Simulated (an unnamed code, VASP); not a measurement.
## YH3O3: VASP beside the unnamed code

The input POSCAR:

```
YH3O3
1.0
    6.2610021421      0.0000000000      0.0000000000
   -3.1305010710      5.4221869082      0.0000000000
    0.0000000000      0.0000000000      3.5440000000
Y H O
2 6 6
Direct
    0.3333333333      0.6666666667      0.2500000000
    0.6666666667      0.3333333333      0.7500000000
    0.2753696155      0.1351330996      0.2500000000
    0.1402365159      0.2753696155      0.7500000000
    0.8648669004      0.1402365159      0.2500000000
    0.7246303845      0.8648669004      0.7500000000
    0.8597634841      0.7246303845      0.2500000000
    0.1351330996      0.8597634841      0.7500000000
    0.3947375594      0.3102946984      0.2500000000
    0.0844428610      0.3947375594      0.7500000000
    0.6897053016      0.0844428610      0.2500000000
    0.6052624406      0.6897053016      0.7500000000
    0.9155571390      0.6052624406      0.2500000000
    0.3102946984      0.9155571390      0.7500000000
```

INCAR.step1

```
PREC = Accurate
ENCUT = 520
ISMEAR = -1
SIGMA = 0.02
LREAL = False
LASPH = True
NELM = 100
NBANDS = 45
GGA = PE
ALGO = Normal
EDIFF = 1E-4
LWAVE = True
LCHARG = False
```

File INCAR.step2:

```
PREC = Accurate
ENCUT = 520
EDIFF = 1E-8
ISMEAR = -1
SIGMA = 0.02
LREAL = False
LASPH = True
NELM = 100
ALGO = Normal
ISIF = 2
LWAVE = False
LCHARG = False
METAGGA = R2SCAN
LMIXTAU = True
LEFG = True
NBANDS = 45
ISTART = 1
```

KPOINTS

```
Automatic mesh
0
Gamma
  5 5 7
```

Input for the unnamed code:

```yaml
crystal:
  lattice:
    - [6.2610021421, 0.0, 0.0]
    - [-3.130501071, 5.4221869082, 0.0]
    - [0.0, 0.0, 3.544]
  atoms:
    - { symbol: "Y", position: [0.3333333333, 0.6666666667, 0.25] }
    - { symbol: "Y", position: [0.6666666667, 0.3333333333, 0.75] }
    - { symbol: H, position: [0.2753696155, 0.1351330996, 0.25] }
    - { symbol: H, position: [0.1402365159, 0.2753696155, 0.75] }
    - { symbol: H, position: [0.8648669004, 0.1402365159, 0.25] }
    - { symbol: H, position: [0.7246303845, 0.8648669004, 0.75] }
    - { symbol: H, position: [0.8597634841, 0.7246303845, 0.25] }
    - { symbol: H, position: [0.1351330996, 0.8597634841, 0.75] }
    - { symbol: O, position: [0.3947375594, 0.3102946984, 0.25] }
    - { symbol: O, position: [0.084442861, 0.3947375594, 0.75] }
    - { symbol: O, position: [0.6897053016, 0.084442861, 0.25] }
    - { symbol: O, position: [0.6052624406, 0.6897053016, 0.75] }
    - { symbol: O, position: [0.915557139, 0.6052624406, 0.25] }
    - { symbol: O, position: [0.3102946984, 0.915557139, 0.75] }
kpoints:
  mp_grid: { grid: [5, 5, 7] }
scf:
  occupations: { method: fermi_dirac, width: 0.02 }
hamiltonian:
  xc: r2scan
  pseudopotentials: { kind: paw }
output:
  forces: true
  stress: true
  populations: true
  efg:
    quadrupole_moments_barn: { H: 0.00285783, O: -0.02558 }
    contact_densities: true
```

Alike in both runs: task electric field gradients; functional r2SCAN; k mesh 5 × 5 × 7; occupations fermi-dirac, width 0.02 eV; no spin polarisation.

|  | VASP | unnamed code |
| --- | --- | --- |
| version | VASP 6.6.1 | unnamed code |
| potentials or method | VASP PAW PBE potentials, release 64 (Y_sv, H, O) | plane-wave PAW, scalar-relativistic |
| plane-wave cutoff (eV) | 520 | 500 |
| valence electrons in the cell | 64 | 64 |

```tsv
	VASP	unnamed code	unnamed code less VASP
gap on the k mesh at the Fermi level (eV)	4.36	4.43	+0.066
pressure (GPa)	-1.0	-1.2	-0.24
traceless stress, the component that is largest in VASP (GPa)	0.22	0.66	+0.436
rms of the force components (eV/Å)	0.118	0.206	+0.0875
size of Vzz on the site where it differs most (V/Å²)	39.6	42.7	+3.08
```

VASP's potentials were made for PBE, not for r2SCAN. Atom by atom the forces differ by 0.088 eV/Å (rms over components).

Run times:

- unnamed code: 13 s of wall time on 1 thread of an Intel Xeon Platinum 8488C (Sapphire Rapids), started by `dft run input.yaml --threads 1 --pin off --max-ram 2560MiB --backend cpu --events-out ev --progress --plain --runs-dir out`.

Each run was timed once on a shared host, so it is rough. A time includes anything else that the run computed. The unnamed code was a development build.
